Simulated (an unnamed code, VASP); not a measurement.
# CaMg3S4 in VASP and in the unnamed code

Contents of POSCAR:

```
CaMg3S4
1.0
   -2.6876231460      2.6876231460      5.2913194332
    2.6876231460     -2.6876231460      5.2913194332
    2.6876231460      2.6876231460     -5.2913194332
Mg S Ca
3 4 1
Direct
    0.7500000000      0.2500000000      0.5000000000
    0.0000000000      0.0000000000      0.0000000000
    0.2500000000      0.7500000000      0.5000000000
    0.5000000000      0.0000000000      0.5000000000
    0.7613327032      0.7613327032      0.0000000000
    0.0000000000      0.5000000000      0.5000000000
    0.2386672968      0.2386672968      0.0000000000
    0.5000000000      0.5000000000      0.0000000000
```

Contents of INCAR.step1:

```
SYSTEM = CaMg3S4
  PREC = Accurate
  ENCUT = 520
  ISMEAR = 0
  SIGMA = 0.01
  LREAL = .False.
  LASPH = .True.
  NELM = 60
  NBANDS = 30
  GGA = PE
  ALGO = Normal
  EDIFF = 1E-4
  LWAVE = .True.
  LCHARG = .False.
```

The input INCAR.step2:

```
SYSTEM = CaMg3S4
  PREC = Accurate
  ENCUT = 520
  EDIFF = 1E-6
  ISMEAR = 0
  SIGMA = 0.01
  LREAL = .False.
  LASPH = .True.
  NELM = 60
  ALGO = Normal
  ISIF = 2
  LWAVE = .False.
  LCHARG = .False.
  METAGGA = R2SCAN
  LMIXTAU = .True.
  NBANDS = 30
  ISTART = 1
```

KPOINTS

```
Automatic mesh
0
Gamma
  6 6 6
  0 0 0
```

Input for the unnamed code:

```yaml
crystal:
  lattice:
    - [-2.687623146, 2.687623146, 5.2913194332]
    - [2.687623146, -2.687623146, 5.2913194332]
    - [2.687623146, 2.687623146, -5.2913194332]
  atoms:
    - { symbol: Mg, position: [0.75, 0.25, 0.5] }
    - { symbol: S, position: [0.5, 0.0, 0.5] }
    - { symbol: Mg, position: [0.0, 0.0, 0.0] }
    - { symbol: S, position: [0.7613327032, 0.7613327032, 0.0] }
    - { symbol: Mg, position: [0.25, 0.75, 0.5] }
    - { symbol: S, position: [0.0, 0.5, 0.5] }
    - { symbol: Ca, position: [0.5, 0.5, 0.0] }
    - { symbol: S, position: [0.2386672968, 0.2386672968, 0.0] }
kpoints:
  mp_grid: { grid: [6, 6, 6] }
  band_path:
    path:
      - [0.0, 0.0, 0.0]
      - [0.0, 0.0, 0.5]
      - [0.25, 0.25, 0.25]
      - [0.0, 0.5, 0.0]
      - [0.5, 0.5, -0.5]
      - [0.314498378, 0.685501622, -0.314498378]
      - [-0.314498378, 0.314498378, 0.314498378]
      - [-0.128996756, 0.128996756, 0.5]
      - [0.5, 0.5, -0.128996756]
    npoints: 1
hamiltonian:
  xc: r2scan
scf:
  occupations: { method: fixed }
  n_extra_bands: 6
output:
  forces: true
  stress: true
  eigenvalues: true
```

Alike in both runs: task single point; functional r2SCAN; k mesh 6 × 6 × 6; no spin polarisation.

```csv
,VASP,unnamed code
version,VASP 6.6.1,unnamed code
potentials or method,"VASP PAW PBE potentials, release 64 (Mg, S, Ca_sv)","plane waves, PAW"
plane-wave cutoff (eV),520,500
occupations,"gaussian, width 0.01 eV",fixed
valence electrons in the cell,40,64
```

The unnamed code gave:

| Quantity | Value |
| --- | --- |
| gap on the k mesh at the Fermi level (eV) | 3.11 |
| pressure (GPa) | 0.0 |
| rms of the force components (eV/Å) | 0.000 |

**Question.** Estimate VASP's values.

**Answer.** gap on the k mesh at the Fermi level (eV): 3.07; pressure (GPa): -0.2; rms of the force components (eV/Å): 0.012.

VASP's potentials were made for PBE, not for r2SCAN. VASP's potentials hold 40 valence electrons a cell and the unnamed code's 64, so a difference there can come from the potentials and not from the codes.

How long it took:

- unnamed code: 24 s of wall time on 2 threads of an Arm Neoverse N1, started by `dft run input.yaml --threads 2 --pin off --max-ram 3686MiB --backend cpu --events-out ev --progress --plain --runs-dir out`.

Each time is that of a single run on a shared host, so it is rough. A run may also have computed things that aren't shown. The unnamed code was a development build.
